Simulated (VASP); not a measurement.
Pt2Cl:

```
Pt Cl
1.0
     0.00000    3.84919    3.84919
     3.84919    0.00000    3.84919
     3.84919    3.84919    0.00000
Pt Cl
4 2
Cartesian
  2.8869 2.8869 4.8115
  2.8869 4.8115 2.8869
  4.8115 4.8115 4.8115
  4.8115 2.8869 2.8869
  1.9246 1.9246 1.9246
  0.0000 0.0000 0.0000
```

The cell was generated, and may not be a known phase.

```yaml
Program: VASP 6.6.1
Task: relaxation of cell and atoms
Functional: PBE
Potentials_or_basis: VASP PAW PBE potentials, release 64 (Pt, Cl)
Cutoff: 500 eV
k_mesh: 4 × 4 × 4
Occupations: gaussian, width 0.2 eV
Spin: no spin polarisation
```

At the start: pressure -2.9 GPa; volume 19.01 Å³/atom.

Problem. How do energy, volume and symmetry change on relaxing?

Solution. Over 3 steps the energy falls by 4.5 meV/atom and the volume is 18.53 Å³/atom (-2.5 %); space group Fd-3m (No. 227, to 0.1 Å) before and after.

The path:
```csv
step,energy change (eV),largest force (eV/Å),pressure (GPa),volume (Å³)
1,0.0000,0.0000,-2.91,114.06
2,0.0001,0.0000,3.26,108.46
3,-0.0269,0.0000,-0.01,111.20
```

Final structure:
```
CELL_PARAMETERS angstrom
0.00000 3.81668 3.81668
3.81668 0.00000 3.81668
3.81668 3.81668 0.00000
ATOMIC_POSITIONS crystal
Pt 0.62500 0.62500 0.12500
Pt 0.62500 0.12500 0.62500
Pt 0.62500 0.62500 0.62500
Pt 0.12500 0.62500 0.62500
Cl 0.25000 0.25000 0.25000
Cl 0.00000 0.00000 0.00000
```

Time and hardware: the PBE cell relaxation behind this (6 atoms in its input) took 64 s on one MPI rank of Intel Xeon (Emerald Rapids). Launch command: `mpirun -np 1 vasp_std > vasp.out`. The host was shared, so the time is rough.
